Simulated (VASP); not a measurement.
# HfZrTe2Se2 in VASP: a series of runs

The runs below take HfZrTe2Se2 through single point, with PBE+D3(BJ).

All numbers are computed with VASP 6.6.1; they aren't measurements. Logs are shortened: lines on timing, memory, paths and dates and some standing lists are left out, and cuts for length are marked.

### Step 1. The cell of the first run

The cell holds a slab with vacuum, 6 atoms: a = 3.810 Å, b = 3.810 Å, c = 24.397 Å, α = 90.00°, β = 90.00°, γ = 120.00°.

### Step 2. Single point, PBE+D3(BJ) (layers slid over each other)

INCAR

```
PREC = Accurate ; ENCUT = 400
EDIFF = 1E-6 ; ISMEAR = 0
SIGMA = 0.05 ; LREAL = F
LASPH = T ; NELM = 120
ALGO = Normal ; ISIF = 2
LWAVE = F ; LCHARG = T
LDIPOL = T ; IDIPOL = 3
DIPOL = 0.5 0.5 0.397 ; GGA = PE
IVDW = 12 ; LELF = T
LVHAR = T ; LVACPOTAV = T
NBANDS = 32 ; GGA_COMPAT = F
NELMDL = -8
```

KPOINTS

```
regular mesh
0
Gamma
  9 9 1
```

POSCAR

```
HfZrTe2Se2
1.0
    3.8100756195      0.0000000000      0.0000000000
   -1.9050378098      3.2996222768      0.0000000000
    0.0000000000      0.0000000000     24.3967318017
Zr Se Hf Te
1 2 1 2
Direct
    0.0000000000      0.0000000000      0.2497794815
    0.3333333333      0.6666666667      0.3151080276
    0.6666666667      0.3333333333      0.1844509353
    0.1666666667      0.6666666667      0.5436043249
    0.5000000000      1.3333333333      0.6196211822
    0.5000000000      1.3333333333      0.4675874675
```

Potentials or basis: VASP PAW PBE potentials, release 64 (Zr_sv, Se, Hf_pv, Te).

Launch:

```bash
cat potpaw_PBE.64/Zr_sv/POTCAR potpaw_PBE.64/Se/POTCAR potpaw_PBE.64/Hf_pv/POTCAR potpaw_PBE.64/Te/POTCAR > POTCAR
mpirun -np 1 vasp_std > vasp.out
```

OUTCAR:

```text
PREC = Accurate
   ENCUT = 400
   EDIFF = 1E-6
   ISMEAR = 0
   LREAL = F
   LASPH = T
   NELM = 120
   ISIF = 2
   GGA = PE
   IVDW = 12
   NELMDL = -8
 IVDW          = 12

 ion  position               nearest neighbor table
   1  0.000  0.000  0.250-   2 2.72   2 2.72   2 2.72   3 2.72   3 2.72   3 2.72
   2  0.333  0.667  0.315-   1 2.72   1 2.72   1 2.72
   3  0.667  0.333  0.184-   1 2.72   1 2.72   1 2.72
   4  0.167  0.667  0.544-   5 2.88   5 2.88   5 2.88   6 2.88   6 2.88   6 2.88
   5  0.500  0.333  0.620-   4 2.88   4 2.88   4 2.88
   6  0.500  0.333  0.468-   4 2.88   4 2.88   4 2.88

  LATTYP: Found a hexagonal cell.
 ALAT       =     3.8100756195
 C/A-ratio  =     6.4032145916

  Lattice vectors:

 A1 = (   3.8100756195,   0.0000000000,   0.0000000000)
 A2 = (  -1.9050378098,   3.2996222768,   0.0000000000)
 A3 = (   0.0000000000,   0.0000000000,  24.3967318017)

Analysis of symmetry for initial positions (statically):
=====================================================================
 Subroutine PRICEL returns:
 Original cell was already a primitive cell.

 Routine SETGRP: Setting up the symmetry group for a
 hexagonal supercell.

 Subroutine GETGRP returns: Found  1 space group operations
 (whereof  1 operations were pure point group operations)
 out of a pool of 24 trial point group operations.

The static configuration has the point symmetry C_1 .

Analysis of symmetry for dynamics (positions and initial velocities):
=====================================================================
 Subroutine PRICEL returns:
 Original cell was already a primitive cell.

 Routine SETGRP: Setting up the symmetry group for a
 hexagonal supercell.

 Subroutine GETGRP returns: Found  1 space group operations
 (whereof  1 operations were pure point group operations)
 out of a pool of 24 trial point group operations.

The dynamic configuration has the point symmetry C_1 .

 Subroutine INISYM returns: Found  1 space group operations
 (whereof  1 operations are pure point group operations),
 and found     1 'primitive' translations

----------------------------------------------------------------------------------------

                                     Primitive cell

  volume of cell :     306.7111

  direct lattice vectors                    reciprocal lattice vectors
     3.810075620  0.000000000  0.000000000     0.262461982  0.151532496  0.000000000
    -1.905037810  3.299622277  0.000000000     0.000000000  0.303064992  0.000000000
     0.000000000  0.000000000 24.396731802     0.000000000  0.000000000  0.040989097

  length of vectors
     3.810075620  3.810075620 24.396731802     0.303064992  0.303064992  0.040989097

  position of ions in fractional coordinates (direct lattice)
     0.000000000  0.000000000  0.249779481
     0.333333333  0.666666667  0.315108028
     0.666666667  0.333333333  0.184450935
     0.166666667  0.666666667  0.543604325
     0.500000000  0.333333333  0.619621182
     0.500000000  0.333333333  0.467587468

  ion indices of the primitive-cell ions
   primitive index   ion index
                 1           1
                 2           2
                 3           3
                 4           4
                 5           5
                 6           6

----------------------------------------------------------------------------------------

 KPOINTS: regular mesh

Automatic generation of k-mesh.
 Grid dimensions read from file:
 generate k-points for:    9    9    1

 Generating k-lattice:

  Cartesian coordinates                     Fractional coordinates (reciprocal lattice)
     0.029162442  0.016836944  0.000000000     0.111111111  0.000000000  0.000000000
     0.000000000  0.033673888  0.000000000     0.000000000  0.111111111  0.000000000
     0.000000000  0.000000000  0.040989097     0.000000000  0.000000000  1.000000000

  Length of vectors
     0.033673888  0.033673888  0.040989097

  Shift w.r.t. Gamma in fractional coordinates (k-lattice)
     0.000000000  0.000000000  0.000000000

 Subroutine IBZKPT returns following result:
 ===========================================

 Found     41 irreducible k-points:

 Following reciprocal coordinates:
            Coordinates               Weight
  0.000000  0.000000  0.000000      1.000000
  0.111111  0.000000  0.000000      2.000000
  0.000000  0.111111  0.000000      2.000000
 -0.111111  0.111111  0.000000      2.000000
  0.222222  0.000000  0.000000      2.000000
  0.000000  0.222222  0.000000      2.000000
[... 16 lines left out ...]
  0.333333  0.111111  0.000000      2.000000
 -0.111111  0.444444  0.000000      2.000000
 [... further k-points ...]
   k-points           NKPTS =     41   k-points in BZ     NKDIM =     41   number of bands    NBANDS=     32
   number of dos      NEDOS =    301   number of ions     NIONS =      6
   total plane-waves  NPLWV = 125440
   dimension x,y,z NGX =    28 NGY =   28 NGZ =  160
   dimension x,y,z NGXF=    56 NGYF=   56 NGZF=  320
   ions per type =               1   2   1   2
   NGX,Y,Z   is equivalent  to a cutoff of  12.22, 12.22, 10.90 a.u.
   NGXF,Y,Z  is equivalent  to a cutoff of  24.43, 24.43, 21.81 a.u.
 SYSTEM =  unknown system
   PREC   = accura    normal or accurate (medium, high low for compatibility)
   ISTART =      0    job   : 0-new  1-cont  2-samecut
   ICHARG =      2    charge: 1-file 2-atom 10-const
   ISPIN  =      1    spin polarized calculation?
   LNONCOLLINEAR =      F non collinear calculations
   LSORBIT =      F    spin-orbit coupling
   LASPH  =      T    aspherical Exc in radial PAW
   ENCUT  =  400.0 eV  29.40 Ry    5.42 a.u.   6.21  6.21 39.78*2*pi/ulx,y,z
   NELM   =    120;   NELMIN=  2; NELMDL= -8     # of ELM steps
   EDIFF  = 0.1E-05   stopping-criterion for ELM
   LREAL  =      F    real-space projection
   EDIFFG = 0.1E-04   stopping-criterion for IOM
   NSW    =      0    number of steps for IOM
   IBRION =     -1    ionic relax: 0-MD 1-quasi-New 2-CG
   NFREE  =      0    steps in history (QN), initial steepest desc. (CG)
   ISIF   =      2    stress and relaxation
   ISYM   =      2    0-nonsym 1-usesym 2-fastsym
   POTIM  = 0.5000    time-step for ionic-motion
   TEBEG  =    0.0;   TEEND  =   0.0 temperature during run
   PSTRESS=    0.0 pullay stress
   NELECT =      46.0000    total number of electrons
   NUPDOWN=      -1.0000    fix difference up-down
   EMIN   =  10.00;   EMAX   =-10.00  energy-range for DOS
   EFERMI =   0.00;   METHOD = LEGACY
   ISMEAR =     0;   SIGMA  =   0.05  broadening in eV -4-tet -1-fermi 0-gaus
   EFERMI_NEDOS =   21; number of points for ismear=-14 and -15
   IALGO  =     38    algorithm
   IMIX   =      4    mixing-type and parameters
     AMIX     =   0.40;   BMIX     =  1.00
     AMIX_MAG =   1.60;   BMIX_MAG =  1.00
  volume/ion in A,a.u.               =      51.12       344.96
  Fermi-wavevector in a.u.,A,eV,Ry     =   0.869796  1.643677 10.293431  0.756546
  Thomas-Fermi vector in A             =   1.988670
   LORBIT       =      0    0 simple, 1 ext, 2 COOP (PROOUT), +10 PAW based schemes
   GGA     = PE    functional components
   LHFCALC =     F    Hartree Fock is set to
   AEXX    =    0.0000 exact exchange contribution
   IVDW    =    12    specifies the selected vdW correction
   LEPSILON=     F    determine dielectric tensor
   LRPA    =     F    only Hartree local field effects (RPA)
 non-spin polarized calculation
 Gauss-broadening in eV      SIGMA  =   0.05
  energy-cutoff  :      400.00
  volume of cell :      306.71
 maximum number of plane-waves:      5600
 NGX is ok and might be reduce to    28
   NGX = 13   NGY = 13   NGZ = 79

 dipolmoment           0.000000      0.000000      0.002194 electrons x Angstroem

 number of electron      46.0000001 magnetization

 dipolmoment           0.000000      0.000000     -0.008160 electrons x Angstroem

 Free energy of the ion-electron system (eV)
  ---------------------------------------------------
  ext. energy  EPLUGINS =         0.00000000
  ---------------------------------------------------
  free energy    TOTEN  =       -37.82894612 eV

  energy without entropy =      -37.82833960  energy(sigma->0) =      -37.82864286

 E-fermi :   0.2515     XC(G=0):  -5.6697

 val. band max:        0.2032491415   @ k =   0.0000   0.0000   0.0000
 cond. band min:       0.3158737395   @ k =   0.4444   0.0000   0.0000
 fundamental gap:      0.1126245981
 Fermi energy:         0.2514828446

 k-point     1 :       0.0000    0.0000    0.0000
  band No.  band energies     occupation
      1     -49.5686      2.00000
      2     -30.7431      2.00000
      3     -30.7424      2.00000
      4     -30.6747      2.00000
      5     -27.5925      2.00000
      6     -27.4939      2.00000
[... 24 lines left out ...]
     31       3.7641      0.00000
     32       4.3000      0.00000

 k-point     2 :       0.1111    0.0000    0.0000
  band No.  band energies     occupation
      1     -49.5673      2.00000
      2     -30.7549      2.00000
      3     -30.7456      2.00000
      4     -30.6720      2.00000
      5     -27.5880      2.00000
      6     -27.5137      2.00000
[... 24 lines left out ...]
     31       3.7645      0.00000
     32       3.8904      0.00000
[... 733 lines left out ...]
     31       4.1061      0.00000
     32       4.7096      0.00000

 k-point    24 :      -0.1111    0.4444    0.0000
  band No.  band energies     occupation
      1     -49.5584      2.00000
      2     -30.8315      2.00000
      3     -30.7710      2.00000
      4     -30.6539      2.00000
      5     -27.6378      2.00000
      6     -27.5565      2.00000
[... 24 lines left out ...]
     31       4.0877      0.00000
     32       4.7236      0.00000

 [... further k-points ...]

------------------------ aborting loop because EDIFF is reached ----------------------------------------

 Edisp (eV)   -1.99042

 E8    (eV) :    -0.9548

  FORCE on cell =-STRESS in cart. coord.  units (eV):
  Direction    XX          YY          ZZ          XY          YZ          ZX
  --------------------------------------------------------------------------------------
  -------------------------------------------------------------------------------------
  Total      -0.43312    -0.42853    -0.89874    -0.00928    -0.02229     0.05961
  in kB      -2.26251    -2.23855    -4.69479    -0.04845    -0.11646     0.31140
  external pressure =       -3.07 kB  Pullay stress =        0.00 kB

 VOLUME and BASIS-vectors are now :
 -----------------------------------------------------------------------------
  energy-cutoff  :      400.00
  volume of cell :      306.71
      direct lattice vectors                 reciprocal lattice vectors
     3.810075620  0.000000000  0.000000000     0.262461982  0.151532496  0.000000000
    -1.905037810  3.299622277  0.000000000     0.000000000  0.303064992  0.000000000
     0.000000000  0.000000000 24.396731802     0.000000000  0.000000000  0.040989097

 POSITION                                       TOTAL-FORCE (eV/Angst)
 -----------------------------------------------------------------------------------
      0.00000      0.00000      6.09380         0.000921      0.001042      0.035984
     -0.00000      2.19975      7.68761        -0.008384      0.002606     -0.129261
      1.90504      1.09987      4.50000        -0.004853      0.001491      0.232922
     -0.63501      2.19975     13.26217         0.001942     -0.001516     -0.049322
      1.27003      1.09987     15.11673        -0.000911      0.001639      0.161985
      1.27003      1.09987     11.40761         0.011285     -0.005262     -0.252308
 -----------------------------------------------------------------------------------
    total drift:                                0.000069     -0.000026      0.000090

  FREE ENERGIE OF THE ION-ELECTRON SYSTEM (eV)
  ---------------------------------------------------
  free  energy   TOTEN  =       -39.8193636564 eV

  energy  without entropy=      -39.8187571387  energy(sigma->0) =      -39.81906040

 vacuum level on the upper side and lower side of the slab         5.448         5.565
```

It took 18 min on 1 thread of Oxide Virtual Turin-like, shared host; peak memory 0.53 GiB.

What came out:

```
Free energy                : -39.8194 eV
Largest force              : 0.253 eV/Å
Band gap on the k mesh     : 0.11 eV (least direct gap 0.53 eV)
Dispersion energy per atom : -0.332 eV
```

Forces on the atoms (eV/Å):
```
Zr   0.001  0.001  0.036
Se  -0.008  0.003 -0.129
Se  -0.005  0.001  0.233
Hf   0.002 -0.002 -0.049
Te  -0.001  0.002  0.162
Te   0.011 -0.005 -0.252
```

Caveat: the cell differs from its parent crystal (layers slid over each other); semilocal functionals underestimate gaps, and a narrow one can read as zero; spin-orbit coupling is left out, which moves the levels of the heavy elements.

### Step 3. Single point, PBE+D3(BJ) (layers slid over each other)

INCAR

```
PREC = Accurate ; ENCUT = 400
EDIFF = 1E-6 ; ISMEAR = 0
SIGMA = 0.05 ; LREAL = False
LASPH = True ; NELM = 120
ALGO = Normal ; ISIF = 2
LWAVE = False ; LCHARG = True
LDIPOL = True ; IDIPOL = 3
DIPOL = 0.5 0.5 0.397 ; GGA = PE
IVDW = 12 ; LELF = True
LVHAR = True ; LVACPOTAV = True
NBANDS = 32 ; GGA_COMPAT = False
NELMDL = -8
```

KPOINTS is that of step 2.

POSCAR: that of step 2 with these lines changed.

```diff
@@ -11,4 +11,4 @@
     0.6666666667      0.3333333333      0.1844509353
-    0.1666666667      0.6666666667      0.5436043249
-    0.5000000000      1.3333333333      0.6196211822
-    0.5000000000      1.3333333333      0.4675874675
+    0.5000000000      0.3333333333      0.5436043249
+    0.8333333333      1.0000000000      0.6196211822
+    0.8333333333      1.0000000000      0.4675874675
```

Potentials or basis: VASP PAW PBE potentials, release 64 (Zr_sv, Se, Hf_pv, Te).

Launch:

```bash
cat potpaw_PBE.64/Zr_sv/POTCAR potpaw_PBE.64/Se/POTCAR potpaw_PBE.64/Hf_pv/POTCAR potpaw_PBE.64/Te/POTCAR > POTCAR
mpirun -np 1 vasp_std > vasp.out
```

Run time: 19 min. Hardware: 1 thread of Oxide Virtual Turin-like, shared host; peak memory 0.53 GiB.

Results (log left out):

| Quantity | Value |
| --- | --- |
| Free energy | -39.8152 eV |
| Largest force | 0.242 eV/Å |
| Band gap on the k mesh | 0.11 eV (least direct gap 0.52 eV) |
| Dispersion energy per atom | -0.332 eV |

Forces in eV/Å, atoms in the order of the input:
```
Zr  -0.003  0.000  0.027
Se  -0.002 -0.004 -0.134
Se  -0.001 -0.002  0.237
Hf   0.004  0.001 -0.055
Te  -0.004 -0.001  0.167
Te   0.007  0.006 -0.242
```

Levels at points of the mesh, in eV from the valence-band top:
| k point | band 19 | band 20 | band 21 | band 22 | band 23 | band 24 | band 25 | band 26 | band 27 | band 28 |
| --- | --- | --- | --- | --- | --- | --- | --- | --- | --- | --- |
| (0.00, 0.00, 0.00) | -0.84 | -0.35 | -0.35 | 0.00 | 0.00 | 0.79 | 0.79 | 1.18 | 1.46 | 3.40 |

Caveat: the cell differs from its parent crystal (layers slid over each other); semilocal functionals underestimate gaps, and a narrow one can read as zero; spin-orbit coupling is left out, which moves the levels of the heavy elements.
